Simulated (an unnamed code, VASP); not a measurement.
Tl in VASP and in the unnamed code

```xyz
2
Lattice="3.4789 0.0000 0.0000 -1.7394 3.0128 0.0000 0.0000 0.0000 5.5616" Properties=species:S:1:pos:R:3 pbc="T T T"
Tl    0.0000    2.0085    1.3904
Tl    1.7394    1.0043    4.1712
```

Change from the starting cell: volume scaled by 1.02, PAW files.

Alike in both runs: task electric field gradients; functional LDA; k mesh 11 × 11 × 6; occupations fermi-dirac, width 0.05 eV; no spin polarisation.

|  | VASP | unnamed code |
| --- | --- | --- |
| version | VASP 6.6.1 | unnamed code |
| potentials or method | VASP PAW LDA potentials, release 64 (Tl_d) | PAW with the unnamed code's default frozen-core files, scalar-relativistic |
| plane-wave cutoff (eV) | 520 | 420 |
| valence electrons in the cell | 26 | 26 |

The unnamed code gave:

```
pressure (GPa)                                                : -2.4
traceless stress, the component that is largest in VASP (GPa) : -0.15
size of Vzz on the site where it differs most (V/Å²)          : 22.4
```

**Question.** Estimate VASP's values.

**Answer.** Pressure (GPa): -2.4; traceless stress, the component that is largest in VASP (GPa): -0.10; size of Vzz on the site where it differs most (V/Å²): 22.1.

LDA's correlation is that of Perdew and Zunger in VASP and of Perdew and Wang (1992) in the unnamed code.

Neither program's run includes spin-orbit coupling.

Time and hardware:

- unnamed code: 4.3 s of wall time on 1 thread of an Arm Neoverse V2, started by `dft run input.yaml --threads 1 --pin off --max-ram 3072MiB --backend cpu --events-out ev --progress --plain --runs-dir out`.

Each run was timed once on a shared host, so it is rough. A run may also have computed things that aren't shown. The unnamed code was a development build.
